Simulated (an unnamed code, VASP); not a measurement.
## Two plane-wave programs on WSe2

Contents of POSCAR:

```
WSe2
1.0
    3.2481338197      0.0000000000      0.0000000000
   -1.6240669099      2.8703738804      0.0000000000
    0.0000000000      0.0000000000     31.2377754424
W Se
1 2
Direct
    0.3341465025      0.6682930050      0.2881127056
    0.6662600821      0.3325201641      0.3416617457
    0.6662600821      0.3325201641      0.2345636655
```

Contents of INCAR.step1:

```
PREC = Accurate
ENCUT = 520
EDIFF = 1E-5
ISMEAR = 0
SIGMA = 0.01
LREAL = F
LASPH = T
NELM = 100
ALGO = Normal
ISIF = 2
LWAVE = T
LDIPOL = T
IDIPOL = 3
DIPOL = 0.5 0.5 0.288
NBANDS = 20
GGA = PE
```

The input INCAR.step2:

```
PREC = Accurate
ENCUT = 520
EDIFF = 1E-7
ISMEAR = 0
SIGMA = 0.01
LREAL = F
LASPH = T
NELM = 100
ALGO = Normal
ISIF = 2
LWAVE = F
LCHARG = T
LDIPOL = T
IDIPOL = 3
DIPOL = 0.5 0.5 0.288
GGA = PE
LHFCALC = T
HFSCREEN = 0.2079
PRECFOCK = Normal
LELF = T
LVHAR = T
LVACPOTAV = T
NBANDS = 20
ISTART = 1
```

File KPOINTS:

```
Automatic mesh
0
Gamma
  6 6 1
```

Input for the unnamed code:

```yaml
crystal:
  lattice:
    - [3.2481338197, 0.0, 0.0]
    - [-1.6240669099, 2.8703738804, 0.0]
    - [0.0, 0.0, 31.2377754424]
  atoms:
    - { symbol: W, position: [0.3341465025, 0.668293005, 0.2881127056] }
    - { symbol: Se, position: [0.6662600821, 0.3325201641, 0.3416617457] }
    - { symbol: Se, position: [0.6662600821, 0.3325201641, 0.2345636655] }
  periodic: [true, true, false]
kpoints:
  mp_grid: { grid: [6, 6, 1] }
  band_path:
    path:
      - [0.0, 0.0, 0.0]
      - [0.5, 0.0, 0.0]
      - [0.3333333333, 0.3333333333, 0.0]
      - [0.328125, 0.335938, 0.0]
    npoints: 1
hamiltonian:
  xc: hse06
scf:
  occupations: { method: fixed }
  n_extra_bands: 4
output:
  forces: true
  stress: true
  eigenvalues: true
  write_density: true
  write_potential: true
  elf: true
  volumetric_format: npy
```

Change from the starting cell: uniaxial_x strain -2.0%.

Alike in both runs: task single point; functional HSE06; k mesh 6 × 6 × 1; no spin polarisation.

|  | VASP | unnamed code |
| --- | --- | --- |
| version | VASP 6.6.1 | unnamed code |
| potentials or method | VASP PAW PBE potentials, release 64 (W_sv, Se) | plane waves, PAW |
| plane-wave cutoff (eV) | 520 | 420 |
| occupations | gaussian, width 0.01 eV | fixed |
| valence electrons in the cell | 26 | 46 |

|  | VASP | unnamed code | unnamed code less VASP |
| --- | --- | --- | --- |
| gap on the k mesh at the Fermi level (eV) | 2.13 | 2.14 | +0.007 |
| rms of the force components (eV/Å) | 0.102 | 0.087 | -0.0151 |

Atom by atom the forces differ by 0.015 eV/Å (rms over components). VASP's potentials hold 26 valence electrons a cell and the unnamed code's 46, so a difference there can come from the potentials and not from the codes. The unnamed code's warnings: stress exchange threshold loose, stress scf threshold loose.

Neither program's run includes spin-orbit coupling.

How long it took:

- unnamed code: 101 s of wall time on 1 NVIDIA H100 GPU, with 2 threads of an AMD EPYC 7R13 (Zen 3).

Each time is that of a single run on a host shared with other jobs, which can slow it. A time includes anything else that the run computed. The unnamed code was a development build. These times show the scale of the cost.
